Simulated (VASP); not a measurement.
# ZnS (Pm) in VASP: a series of runs

Runs on ZnS. Level: PBE. Tasks: single point.

All numbers are computed with VASP 6.6.1; they aren't measurements. Logs are shortened: lines on timing, memory, paths and dates and some standing lists are left out, and cuts for length are marked.

## Step 1: The cell of the first run

The structure is monoclinic, space group Pm (No. 6). Conventional cell: a = 3.849 Å, b = 3.849 Å, c = 10.893 Å, α = 90.00°, β = 92.02°, γ = 90.00°. Zn (site symmetry m) has 4 S at 2.05 to 2.68 Å within 2.7 Å. Zn (site symmetry m) has 4 S at 2.36 Å within 3.1 Å. Zn (site symmetry m) has 4 S at 2.36 Å within 3.1 Å. Within 3.1 Å of Zn (site symmetry m) lie 4 S at 2.36 Å. Within 3.1 Å of S (site symmetry m) lie 4 Zn at 2.36 Å. S (site symmetry m) has 4 Zn at 2.36 Å within 3.1 Å. S (site symmetry m) has 4 Zn at 2.36 Å within 3.1 Å. S (site symmetry m) has 4 Zn at 2.05 to 2.68 Å within 2.7 Å.

## Step 2: Single point, PBE (the part above a cut slid along it)

File INCAR:

```
SYSTEM = ZnS
PREC     = Accurate       ! precision mode
ENCUT    = 500            ! plane-wave cutoff, eV
EDIFF    = 1E-6           ! SCF threshold, eV
ISMEAR   = 0              ! smearing method
SIGMA    = 0.05           ! smearing width, eV
LREAL    = .False.        ! projectors in reciprocal space
LASPH    = .True.         ! aspherical terms in the spheres
NELM     = 120            ! most SCF steps
ALGO     = Normal         ! electronic algorithm
ISIF     = 2              ! what is computed and relaxed
LWAVE    = .False.        ! write WAVECAR
LCHARG   = .True.         ! write CHGCAR
GGA      = PE             ! functional
LELF     = .True.         ! ELF
LVHAR    = .True.       
NBANDS   = 46             ! bands
GGA_COMPAT= .False.
```

File KPOINTS:

```
regular mesh
0
Gamma
  7 7 3
  0 0 0
```

File POSCAR:

```
ZnS
1.0
   -2.7215639849     -2.7215639849      0.0000000000
    2.7215639849     -2.7215639849      0.0000000000
    0.2721563985     -0.2721563985     10.8862559397
Zn S
4 4
Direct
    0.0000000000      0.9062500000      0.9375000000
    0.5000000000      0.4812500000      0.1875000000
    0.0000000000     -0.0437500000      0.4375000000
    0.5000000000      0.4312500000      0.6875000000
    0.5000000000     -0.0312500000      0.3125000000
    0.0000000000      0.4437500000      0.5625000000
    0.5000000000     -0.0812500000      0.8125000000
    0.0000000000      0.4937500000      0.0625000000
```

Potentials or basis: VASP PAW PBE potentials, release 64 (Zn, S).

Started as:

```
> cat potpaw_PBE.64/Zn/POTCAR potpaw_PBE.64/S/POTCAR > POTCAR
> mpirun -np 1 vasp_std > vasp.out
```

OUTCAR:

```text
SYSTEM = ZnS
   PREC = Accurate
   ENCUT = 500
   EDIFF = 1E-6
   ISMEAR = 0
   LREAL = .False.
   LASPH = .True.
   NELM = 120
   ISIF = 2
   GGA = PE

 ion  position               nearest neighbor table
   1  0.000  0.906  0.938-   8 2.05   7 2.36   7 2.36   8 2.68
   2  0.500  0.481  0.188-   5 2.36   8 2.36   8 2.36   5 2.36
   3  0.000  0.956  0.438-   6 2.36   5 2.36   5 2.36   6 2.36
   4  0.500  0.431  0.688-   7 2.36   6 2.36   6 2.36   7 2.36
   5  0.500  0.969  0.312-   2 2.36   3 2.36   3 2.36   2 2.36
   6  0.000  0.444  0.562-   3 2.36   4 2.36   4 2.36   3 2.36
   7  0.500  0.919  0.812-   4 2.36   1 2.36   1 2.36   4 2.36
   8  0.000  0.494  0.062-   1 2.05   2 2.36   2 2.36   1 2.68

  LATTYP: Found a simple monoclinic cell.
 ALAT       =     3.8488726983
 B/A-ratio  =     1.0000000000
 C/A-ratio  =     2.8301943396
 COS(beta)  =    -0.0353332627

  Lattice vectors:

 A1 = (   2.7215639849,  -2.7215639849,   0.0000000000)
 A2 = (  -2.7215639849,  -2.7215639849,   0.0000000000)
 A3 = (  -0.2721563985,   0.2721563985, -10.8862559397)

Analysis of symmetry for initial positions (statically):
=====================================================================
 Subroutine PRICEL returns:
 Original cell was already a primitive cell.

 Routine SETGRP: Setting up the symmetry group for a
 simple monoclinic supercell.

 Subroutine GETGRP returns: Found  2 space group operations
 (whereof  2 operations were pure point group operations)
 out of a pool of  4 trial point group operations.

The static configuration has the point symmetry C_1h.

Analysis of symmetry for dynamics (positions and initial velocities):
=====================================================================
 Subroutine PRICEL returns:
 Original cell was already a primitive cell.

 Routine SETGRP: Setting up the symmetry group for a
 simple monoclinic supercell.

 Subroutine GETGRP returns: Found  2 space group operations
 (whereof  2 operations were pure point group operations)
 out of a pool of  4 trial point group operations.

The dynamic configuration has the point symmetry C_1h.

 Subroutine INISYM returns: Found  2 space group operations
 (whereof  2 operations are pure point group operations),
 and found     1 'primitive' translations

----------------------------------------------------------------------------------------

                                     Primitive cell

  volume of cell :     161.2670

  direct lattice vectors                    reciprocal lattice vectors
    -2.721563985 -2.721563985  0.000000000    -0.183717893 -0.183717893  0.000000000
     2.721563985 -2.721563985  0.000000000     0.183717893 -0.183717893 -0.009185895
     0.272156399 -0.272156399 10.886255940     0.000000000  0.000000000  0.091858946

  length of vectors
     3.848872698  3.848872698 10.893057725     0.259816335  0.259978670  0.091858946

  position of ions in fractional coordinates (direct lattice)
     0.000000000  0.906250000  0.937500000
     0.500000000  0.481250000  0.187500000
     0.000000000  0.956250000  0.437500000
     0.500000000  0.431250000  0.687500000
     0.500000000  0.968750000  0.312500000
     0.000000000  0.443750000  0.562500000
     0.500000000  0.918750000  0.812500000
     0.000000000  0.493750000  0.062500000

  ion indices of the primitive-cell ions
   primitive index   ion index
                 1           1
                 2           2
                 3           3
                 4           4
                 5           5
                 6           6
                 7           7
                 8           8

----------------------------------------------------------------------------------------

 KPOINTS: regular mesh

Automatic generation of k-mesh.
 Grid dimensions read from file:
 generate k-points for:    7    7    3

 Generating k-lattice:

  Cartesian coordinates                     Fractional coordinates (reciprocal lattice)
    -0.026245413 -0.026245413  0.000000000     0.142857143  0.000000000  0.000000000
     0.026245413 -0.026245413 -0.001312271     0.000000000  0.142857143  0.000000000
     0.000000000  0.000000000  0.030619649     0.000000000  0.000000000  0.333333333

  Length of vectors
     0.037116619  0.037139810  0.030619649

  Shift w.r.t. Gamma in fractional coordinates (k-lattice)
     0.000000000  0.000000000  0.000000000

 Subroutine IBZKPT returns following result:
 ===========================================

 Found     44 irreducible k-points:

 Following reciprocal coordinates:
            Coordinates               Weight
  0.000000  0.000000  0.000000      1.000000
  0.142857  0.000000  0.000000      2.000000
  0.285714  0.000000  0.000000      2.000000
  0.428571  0.000000  0.000000      2.000000
  0.000000  0.142857 -0.000000      2.000000
  0.142857  0.142857 -0.000000      4.000000
[... 16 lines left out ...]
  0.285714  0.142857  0.333333      4.000000
  0.428571  0.142857  0.333333      4.000000
 [... further k-points ...]
   k-points           NKPTS =     44   k-points in BZ     NKDIM =     44   number of bands    NBANDS=     46
   number of dos      NEDOS =    301   number of ions     NIONS =      8
   total plane-waves  NPLWV =  62720
   dimension x,y,z NGX =    28 NGY =   28 NGZ =   80
   dimension x,y,z NGXF=    56 NGYF=   56 NGZF=  160
   ions per type =               4   4
   NGX,Y,Z   is equivalent  to a cutoff of  12.09, 12.09, 12.21 a.u.
   NGXF,Y,Z  is equivalent  to a cutoff of  24.19, 24.19, 24.42 a.u.
 SYSTEM =  ZnS
   PREC   = accura    normal or accurate (medium, high low for compatibility)
   ISTART =      0    job   : 0-new  1-cont  2-samecut
   ICHARG =      2    charge: 1-file 2-atom 10-const
   ISPIN  =      1    spin polarized calculation?
   LNONCOLLINEAR =      F non collinear calculations
   LSORBIT =      F    spin-orbit coupling
   LASPH  =      T    aspherical Exc in radial PAW
   ENCUT  =  500.0 eV  36.75 Ry    6.06 a.u.   7.02  7.02 19.86*2*pi/ulx,y,z
   NELM   =    120;   NELMIN=  2; NELMDL= -5     # of ELM steps
   EDIFF  = 0.1E-05   stopping-criterion for ELM
   LREAL  =      F    real-space projection
   EDIFFG = 0.1E-04   stopping-criterion for IOM
   NSW    =      0    number of steps for IOM
   IBRION =     -1    ionic relax: 0-MD 1-quasi-New 2-CG
   NFREE  =      0    steps in history (QN), initial steepest desc. (CG)
   ISIF   =      2    stress and relaxation
   ISYM   =      2    0-nonsym 1-usesym 2-fastsym
   POTIM  = 0.5000    time-step for ionic-motion
   TEBEG  =    0.0;   TEEND  =   0.0 temperature during run
   PSTRESS=    0.0 pullay stress
   NELECT =      72.0000    total number of electrons
   NUPDOWN=      -1.0000    fix difference up-down
   EMIN   =  10.00;   EMAX   =-10.00  energy-range for DOS
   EFERMI =   0.00;   METHOD = LEGACY
   ISMEAR =     0;   SIGMA  =   0.05  broadening in eV -4-tet -1-fermi 0-gaus
   EFERMI_NEDOS =   21; number of points for ismear=-14 and -15
   IALGO  =     38    algorithm
   IMIX   =      4    mixing-type and parameters
     AMIX     =   0.40;   BMIX     =  1.00
     AMIX_MAG =   1.60;   BMIX_MAG =  1.00
  volume/ion in A,a.u.               =      20.16       136.04
  Fermi-wavevector in a.u.,A,eV,Ry     =   1.251230  2.364482 21.300959  1.565576
  Thomas-Fermi vector in A             =   2.385187
   LORBIT       =      0    0 simple, 1 ext, 2 COOP (PROOUT), +10 PAW based schemes
   GGA     = PE    functional components
   LHFCALC =     F    Hartree Fock is set to
   AEXX    =    0.0000 exact exchange contribution
   IVDW    =     0    specifies the selected vdW correction
   LEPSILON=     F    determine dielectric tensor
   LRPA    =     F    only Hartree local field effects (RPA)
 non-spin polarized calculation
 Gauss-broadening in eV      SIGMA  =   0.05
  energy-cutoff  :      500.00
  volume of cell :      161.27
 maximum number of plane-waves:      4120
   NGX = 15   NGY = 15   NGZ = 39

 number of electron      71.9999930 magnetization

 Free energy of the ion-electron system (eV)
  ---------------------------------------------------
  ext. energy  EPLUGINS =         0.00000000
  ---------------------------------------------------
  free energy    TOTEN  =       -26.94733065 eV

  energy without entropy =      -26.94733065  energy(sigma->0) =      -26.94733065

 E-fermi :   2.1862     XC(G=0):  -9.5190

 val. band max:        1.9294248509   @ k =   0.0000   0.0000   0.0000
 cond. band min:       3.9374046371   @ k =   0.0000   0.0000   0.0000
 fundamental gap:      2.0079797862
 Fermi energy:         2.1861989614

 k-point     1 :       0.0000    0.0000    0.0000
  band No.  band energies     occupation
      1     -11.1473      2.00000
      2     -10.6320      2.00000
      3     -10.5525      2.00000
      4      -9.9407      2.00000
      5      -4.7097      2.00000
      6      -4.4717      2.00000
[... 38 lines left out ...]
     45       8.2700      0.00000
     46       8.6365      0.00000

 k-point     2 :       0.1429    0.0000    0.0000
  band No.  band energies     occupation
      1     -11.0504      2.00000
      2     -10.5721      2.00000
      3     -10.4919      2.00000
      4      -9.9420      2.00000
      5      -4.6817      2.00000
      6      -4.4762      2.00000
[... 38 lines left out ...]
     45       8.4459      0.00000
     46       8.8070      0.00000

 k-point     3 :       0.2857    0.0000    0.0000
  band No.  band energies     occupation
      1     -10.7915      2.00000
      2     -10.4297      2.00000
      3     -10.3486      2.00000
      4      -9.9800      2.00000
      5      -4.6225      2.00000
      6      -4.4652      2.00000
[... 38 lines left out ...]
     45       8.9533      0.00000
     46       9.0767      0.00000

 k-point     4 :       0.4286    0.0000    0.0000
  band No.  band energies     occupation
      1     -10.4797      2.00000
      2     -10.2956      2.00000
      3     -10.2256      2.00000
      4     -10.1189      2.00000
      5      -4.5824      2.00000
      6      -4.4168      2.00000
[... 920 lines left out ...]
     45       8.7295      0.00000
     46       9.0178      0.00000

 k-point    23 :       0.2857    0.1429    0.3333
  band No.  band energies     occupation
      1     -10.6812      2.00000
      2     -10.4908      2.00000
      3     -10.1682      2.00000
      4      -9.9945      2.00000
      5      -4.6109      2.00000
      6      -4.4599      2.00000
[... 38 lines left out ...]
     45       9.1545      0.00000
     46       9.2032      0.00000

 k-point    24 :       0.4286    0.1429    0.3333
  band No.  band energies     occupation
      1     -10.4137      2.00000
      2     -10.2621      2.00000
      3     -10.1508      2.00000
      4     -10.0777      2.00000
      5      -4.5711      2.00000
      6      -4.4168      2.00000
[... 38 lines left out ...]
     45       9.2615      0.00000
     46       9.4460      0.00000

 [... further k-points ...]
[... 5 lines left out ...]
  --------------------------------------------------------------------------------------
  -------------------------------------------------------------------------------------
  Total        1.3927713      1.3927713      2.6606746     -1.2270840      2.7602565     -2.7602576
  in kB       13.8370896     13.8370896     26.4336242    -12.1909974     27.4229634    -27.4229747
  external PRESSURE =      18.0359345 kB  Pullay stress =       0.0000000 kB

 VOLUME and BASIS-vectors are now :
 -----------------------------------------------------------------------------
  energy-cutoff  :      500.00
  volume of cell :      161.27
      direct lattice vectors                 reciprocal lattice vectors
    -2.721563985 -2.721563985  0.000000000    -0.183717893 -0.183717893  0.000000000
     2.721563985 -2.721563985  0.000000000     0.183717893 -0.183717893 -0.009185895
     0.272156399 -0.272156399 10.886255940     0.000000000  0.000000000  0.091858946

 POSITION                                       TOTAL-FORCE (eV/Angst)
 -----------------------------------------------------------------------------------
      2.72156     -2.72156     10.20586         1.620636     -1.620636     -1.624393
      0.00000     -2.72156      2.04117         0.006923     -0.006923     -0.001921
      2.72156     -2.72156      4.76274        -0.002005      0.002005     -0.009431
      0.00000     -2.72156      7.48430        -0.044838      0.044838     -0.027782
      1.36078     -4.08235      3.40195         0.023983     -0.023983      0.011984
      1.36078     -1.36078      6.12352         0.022540     -0.022540      0.011096
      1.36078     -4.08235      8.84508         0.269178     -0.269178     -0.072645
      1.36078     -1.36078      0.68039        -1.896418      1.896418      1.713092
 -----------------------------------------------------------------------------------
    total drift:                               -0.000941      0.000941      0.000133

  FREE ENERGIE OF THE ION-ELECTRON SYSTEM (eV)
  ---------------------------------------------------
  free  energy   TOTEN  =       -26.9473306498 eV

  energy  without entropy=      -26.9473306498  energy(sigma->0) =      -26.94733065
```

Wall time 3.4 min (1 thread of Oxide Virtual Turin-like, shared host); peak memory 0.35 GiB.

Results:

```
Free energy            : -26.9473 eV
Pressure               : 1.8 GPa
Largest force          : 3.182 eV/Å
Band gap on the k mesh : 2.01 eV
```

Forces on the atoms (eV/Å):
```
Zn   1.621 -1.621 -1.624
Zn   0.007 -0.007 -0.002
Zn  -0.002  0.002 -0.009
Zn  -0.045  0.045 -0.028
S    0.024 -0.024  0.012
S    0.023 -0.023  0.011
S    0.269 -0.269 -0.073
S   -1.896  1.896  1.713
```

Caveat: the cell differs from its parent crystal (the part above a cut slid along it); forces of over 1 eV/Å act on the atoms, so gaps and moduli don't describe the material at rest.

## Step 3: Single point, PBE (the part above a cut slid along it)

File INCAR:

```
SYSTEM = ZnS
ALGO = Normal
EDIFF = 1E-6
ENCUT = 500
GGA = PE
GGA_COMPAT = .FALSE.
ISIF = 2
ISMEAR = 0
LASPH = .TRUE.
LCHARG = .FALSE.
LREAL = .FALSE.
LWAVE = .FALSE.
NBANDS = 46
NELM = 120
PREC = Accurate
SIGMA = 0.05
```

File KPOINTS:

```
k-points
0
G
  7 7 3
  0 0 0
```

File POSCAR:

```
ZnS
1.0
   -2.7215639849     -2.7215639849      0.0000000000
    2.7215639849     -2.7215639849      0.0000000000
    0.8164691955     -0.8164691955     10.8862559397
Zn S
4 4
Direct
    0.0000000000      0.7187500000      0.9375000000
    0.5000000000      0.4437500000      0.1875000000
    0.0000000000     -0.1312500000      0.4375000000
    0.5000000000      0.2937500000      0.6875000000
    0.5000000000     -0.0937500000      0.3125000000
    0.0000000000      0.3312500000      0.5625000000
    0.5000000000     -0.2437500000      0.8125000000
    0.0000000000      0.4812500000      0.0625000000
```

Potentials or basis: VASP PAW PBE potentials, release 64 (Zn, S).

Started as:

```
> cat potpaw_PBE.64/Zn/POTCAR potpaw_PBE.64/S/POTCAR > POTCAR
> mpirun -np 1 vasp_std > vasp.out
```

Wall time 3.3 min (1 thread of Oxide Virtual Turin-like, shared host); peak memory 0.34 GiB.

The run converged. Its results:

```yaml
Free_energy: -20.4883 eV
Pressure: 17.6 GPa
Largest_force: 32.349 eV/Å
Band_gap_on_the_k_mesh: 1.96 eV
```

Forces on the atoms (eV/Å):
```
Zn   10.718 -10.718 -27.580
Zn   -0.028   0.028   0.095
Zn   -0.006   0.006  -0.029
Zn   -0.064   0.064  -0.142
S     0.013  -0.013   0.039
S     0.033  -0.033   0.034
S     0.467  -0.467  -0.676
S   -11.134  11.134  28.259
```

Stress tensor (GPa, compression positive):
```
  6.42  -6.06 -15.64
 -6.06   6.42  15.64
-15.64  15.64  39.92
```

Levels at points of the mesh, in eV from the valence-band top:
| k point | band 34 | band 35 | band 36 | band 37 | band 38 | band 39 |
| --- | --- | --- | --- | --- | --- | --- |
| (0.00, 0.00, 0.00) | -0.35 | -0.07 | 0.00 | 1.96 | 3.36 | 3.79 |

Caveat: the cell differs from its parent crystal (the part above a cut slid along it); atoms lie so close that the PAW spheres overlap strongly, which falsifies energies and pressures; the stress differs along the axes, from 6 to 40 GPa; forces of over 1 eV/Å act on the atoms, so gaps and moduli don't describe the material at rest.
